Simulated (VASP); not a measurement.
# GaP (R3m) in VASP: settings compared, part 2 of 2

VASP 6.6.1. The steps go on from the part before.

## (4) Single point, r2SCAN (epitaxial 111 strain -3.0%)

Contents of POSCAR:

```
GaP
1.0
    0.0791212476      2.7227585564      2.7227585564
    2.7227585564      0.0791212476      2.7227585564
    2.7227585564      2.7227585564      0.0791212476
Ga P
1 1
Direct
    0.0020632664      0.0020632664      0.0020632664
    0.2479367336      0.2479367336      0.2479367336
```

Contents of INCAR.step1:

```
PREC     = Accurate       # precision mode
ENCUT    = 520            # plane-wave cutoff, eV
ISMEAR   = 0              # smearing method
SIGMA    = 0.01           # smearing width, eV
LREAL    = F              # projectors in reciprocal space
LASPH    = T              # aspherical terms in the spheres
NELM     = 80             # most SCF steps
NBANDS   = 16             # bands
GGA      = PE             # functional
ALGO     = Normal         # electronic algorithm
EDIFF    = 1E-4           # SCF threshold, eV
LWAVE    = T              # write WAVECAR
LCHARG   = F              # write CHGCAR
```

Contents of INCAR.step2:

```
PREC     = Accurate       # precision mode
ENCUT    = 520            # plane-wave cutoff, eV
EDIFF    = 1E-6           # SCF threshold, eV
ISMEAR   = 0              # smearing method
SIGMA    = 0.01           # smearing width, eV
LREAL    = F              # projectors in reciprocal space
LASPH    = T              # aspherical terms in the spheres
NELM     = 80             # most SCF steps
ALGO     = Normal         # electronic algorithm
ISIF     = 2              # what is computed and relaxed
LWAVE    = F              # write WAVECAR
LCHARG   = T              # write CHGCAR
METAGGA  = R2SCAN         # meta-GGA
LMIXTAU  = T            
LELF     = T              # ELF
LVHAR    = T            
NBANDS   = 16             # bands
ISTART   = 1
```

Contents of KPOINTS:

```
Automatic mesh
0
Gamma
  8 8 8
```

Potentials or basis: VASP PAW PBE potentials, release 64 (Ga_d, P).

Launch:

```bash
> cat potpaw_PBE.64/Ga_d/POTCAR potpaw_PBE.64/P/POTCAR > POTCAR
> cp INCAR.step1 INCAR
> mpirun -np 1 vasp_std > vasp.out
> cp INCAR.step2 INCAR
> mpirun -np 1 vasp_std > vasp.out
```

OUTCAR:

```text
PREC = Accurate
   ENCUT = 520
   EDIFF = 1E-6
   ISMEAR = 0
   LREAL = F
   LASPH = T
   NELM = 80
   ISIF = 2
   METAGGA = R2SCAN
   ISTART = 1

 ion  position               nearest neighbor table
   1  0.002  0.002  0.002-   2 2.32   2 2.32   2 2.32   2 2.35
   2  0.248  0.248  0.248-   1 2.32   1 2.32   1 2.32   1 2.35

  LATTYP: Found a trigonal (rhomboedric) cell.
 ALAT       =     3.8513748824
 COS(alpha) =     0.5288359381

  Lattice vectors:

[... 642 lines left out ...]
 [... further k-points ...]

------------------------ aborting loop because EDIFF is reached ----------------------------------------

  FORCE on cell =-STRESS in cart. coord.  units (eV):
  Direction    XX          YY          ZZ          XY          YZ          ZX
  --------------------------------------------------------------------------------------
  -------------------------------------------------------------------------------------
  Total        1.1218475      1.1218475      1.1218475     -0.5644782     -0.5644782     -0.5644782
  in kB       46.5518368     46.5518368     46.5518368    -23.4234110    -23.4234110    -23.4234110
  external PRESSURE =      46.5518368 kB  Pullay stress =       0.0000000 kB

 VOLUME and BASIS-vectors are now :
 -----------------------------------------------------------------------------
  energy-cutoff  :      520.00
  volume of cell :       38.61
      direct lattice vectors                 reciprocal lattice vectors
     0.079121248  2.722758556  2.722758556    -0.191842036  0.186424679  0.186424679
     2.722758556  0.079121248  2.722758556     0.186424679 -0.191842036  0.186424679
     2.722758556  2.722758556  0.079121248     0.186424679  0.186424679 -0.191842036

 POSITION                                       TOTAL-FORCE (eV/Angst)
 -----------------------------------------------------------------------------------
      0.01140      0.01140      0.01140         0.003340      0.003340      0.003340
      1.36976      1.36976      1.36976        -0.003340     -0.003340     -0.003340
 -----------------------------------------------------------------------------------
    total drift:                                0.001961      0.001961      0.001961

  FREE ENERGIE OF THE ION-ELECTRON SYSTEM (eV)
  ---------------------------------------------------
  free  energy   TOTEN  =       -21.4126581911 eV

  energy  without entropy=      -21.4126581911  energy(sigma->0) =      -21.41265819
```

OSZICAR.step1:

```text
N       E                     dE             d eps       ncg     rms          rms(c)
DAV:   1     0.802408320906E+02    0.80241E+02   -0.89176E+03  2176   0.165E+03
DAV:   2    -0.307911453417E+01   -0.83320E+02   -0.79145E+02  2368   0.307E+02
DAV:   3    -0.922914596695E+01   -0.61500E+01   -0.61294E+01  2656   0.655E+01
DAV:   4    -0.932562738039E+01   -0.96481E-01   -0.96459E-01  2560   0.890E+00
DAV:   5    -0.932756894419E+01   -0.19416E-02   -0.19415E-02  2680   0.112E+00    0.449E+00
DAV:   6    -0.907023124528E+01    0.25734E+00   -0.38345E-01  3216   0.111E+01    0.299E+00
DAV:   7    -0.903833153827E+01    0.31900E-01   -0.10759E-01  2824   0.229E+00    0.116E+00
DAV:   8    -0.903858295979E+01   -0.25142E-03   -0.14376E-02  2448   0.144E+00    0.245E-01
DAV:   9    -0.903897351252E+01   -0.39055E-03   -0.13481E-03  2696   0.479E-01    0.772E-02
DAV:  10    -0.903903025682E+01   -0.56744E-04   -0.91456E-05  2112   0.132E-01
   1 F= -.90390303E+01 E0= -.90390303E+01  d E =-.845256E-63
```

Wall time 4.7 min (1 thread of Intel Xeon 8259CL, shared host); peak memory 0.16 GiB.

What came out:

* Free energy: -21.4127 eV
* Pressure: 4.7 GPa
* Largest force: 0.006 eV/Å
* Band gap on the k mesh: 1.50 eV (least direct gap 2.41 eV)

Forces in eV/Å, atoms in the order of the input:
```
Ga   0.003  0.003  0.003
P   -0.003 -0.003 -0.003
```

Levels at points of the mesh, in eV from the valence-band top:
| k point | band 5 | band 6 | band 7 | band 8 | band 9 | band 10 | band 11 | band 12 | band 13 | band 14 |
| --- | --- | --- | --- | --- | --- | --- | --- | --- | --- | --- |
| (0.00, 0.00, 0.00) | -15.09 | -13.54 | -0.43 | 0.00 | 0.00 | 2.41 | 3.90 | 4.22 | 4.22 | 9.59 |
| (0.50, 0.00, 0.00) | -15.08 | -11.14 | -7.24 | -1.57 | -1.34 | 1.87 | 4.74 | 4.92 | 8.69 | 11.67 |
| (0.50, 0.50, 0.00) | -15.06 | -10.21 | -7.33 | -3.30 | -2.92 | 1.50 | 2.08 | 11.40 | 11.41 | 12.44 |
| (0.50, 0.50, 0.50) | -15.09 | -11.42 | -7.38 | -1.14 | -1.14 | 2.55 | 5.14 | 5.14 | 9.02 | 11.64 |

Caveat: the cell differs from its parent crystal (epitaxial 111 strain -3.0%); the cell stands under pressure; the PAW data sets were made with another functional, which shifts forces and pressure a little. A k mesh can miss the band edges.

## (5) Single point, r2SCAN (epitaxial 111 strain -2.0%)

Contents of POSCAR:

```
GaP
1.0
    0.0526952480      2.7235865497      2.7235865497
    2.7235865497      0.0526952480      2.7235865497
    2.7235865497      2.7235865497      0.0526952480
Ga P
1 1
Direct
    0.0013733777      0.0013733777      0.0013733777
    0.2486266223      0.2486266223      0.2486266223
```

Contents of INCAR.step1:

```
PREC = Accurate ; ENCUT = 520
ISMEAR = 0 ; SIGMA = 0.01
LREAL = F ; LASPH = T
NELM = 80 ; NBANDS = 16
GGA = PE ; ALGO = Normal
EDIFF = 1E-4 ; LWAVE = T
LCHARG = F
```

Contents of INCAR.step2:

```
PREC = Accurate ; ENCUT = 520
EDIFF = 1E-7 ; ISMEAR = 0
SIGMA = 0.01 ; LREAL = F
LASPH = T ; NELM = 80
ALGO = Normal ; ISIF = 2
LWAVE = F ; LCHARG = F
METAGGA = R2SCAN ; LMIXTAU = T
NBANDS = 16 ; ISTART = 1
```

KPOINTS is that of step 4.

Launch:

```bash
> cat potpaw_PBE.64/Ga_d/POTCAR potpaw_PBE.64/P/POTCAR > POTCAR
> cp INCAR.step1 INCAR
> mpirun -np 1 vasp_std > vasp.out
> cp INCAR.step2 INCAR
> mpirun -np 1 vasp_std > vasp.out
```

It took 5.3 min on 1 thread of Intel Xeon 8259CL, shared host; peak memory 0.17 GiB.

The run converged. Its results:

```yaml
Free_energy: -21.4412 eV
Pressure: 3.0 GPa
Band_gap_on_the_k_mesh: 1.66 eV (least direct gap 2.45 eV)
```

Forces in eV/Å, atoms in the order of the input:
```
Ga  -0.001 -0.001 -0.001
P    0.001  0.001  0.001
```

Stress tensor (GPa, compression positive):
```
 2.96 -1.51 -1.51
-1.51  2.96 -1.51
-1.51 -1.51  2.96
```

Levels at points of the mesh, in eV from the valence-band top:
| k point | band 5 | band 6 | band 7 | band 8 | band 9 | band 10 | band 11 | band 12 | band 13 | band 14 |
| --- | --- | --- | --- | --- | --- | --- | --- | --- | --- | --- |
| (0.00, 0.00, 0.00) | -15.01 | -13.36 | -0.27 | 0.00 | 0.00 | 2.45 | 3.94 | 4.21 | 4.21 | 9.54 |
| (0.50, 0.00, 0.00) | -15.00 | -11.04 | -7.10 | -1.43 | -1.28 | 1.94 | 4.85 | 4.97 | 8.75 | 11.76 |
| (0.50, 0.50, 0.00) | -14.99 | -10.11 | -7.20 | -3.13 | -2.87 | 1.66 | 2.08 | 11.42 | 11.43 | 12.30 |
| (0.50, 0.50, 0.50) | -15.00 | -11.23 | -7.19 | -1.15 | -1.15 | 2.38 | 5.11 | 5.11 | 8.96 | 11.64 |

Caveat: the cell differs from its parent crystal (epitaxial 111 strain -2.0%); the PAW data sets were made with another functional, which shifts forces and pressure a little. A k mesh can miss the band edges.

## (6) Summary

```csv
level,cell,smearing,gap on the mesh (eV),pressure (GPa),largest force (eV/Å)
PBE,"a = 3.857 Å, angles 60.6°, 2 atoms, epitaxial 111 strain +1.0%",fermi-dirac 0.02 eV,1.42,1.1,0.01
PBE,"a = 3.868 Å, angles 62.4°, 2 atoms, epitaxial 111 strain +4.0%",fermi-dirac 0.02 eV,0.80,-2.3,0.03
r2SCAN,"a = 3.851 Å, angles 58.1°, 2 atoms, epitaxial 111 strain -3.0%",gaussian 0.01 eV,1.50,4.7,0.01
r2SCAN,"a = 3.852 Å, angles 58.7°, 2 atoms, epitaxial 111 strain -2.0%",gaussian 0.01 eV,1.66,3.0,-
```

Alike in all rows: task single point; potentials or basis VASP PAW PBE potentials, release 64 (Ga_d, P); no spin polarisation; k mesh 8 × 8 × 8; cutoff (eV) 520.

Caveats: the PAW data sets were made with another functional, which shifts forces and pressure a little (at least some runs); the cell stands under pressure (at least some runs).

Total energies depend on the potentials used, so only differences within one code and one set of settings carry meaning.
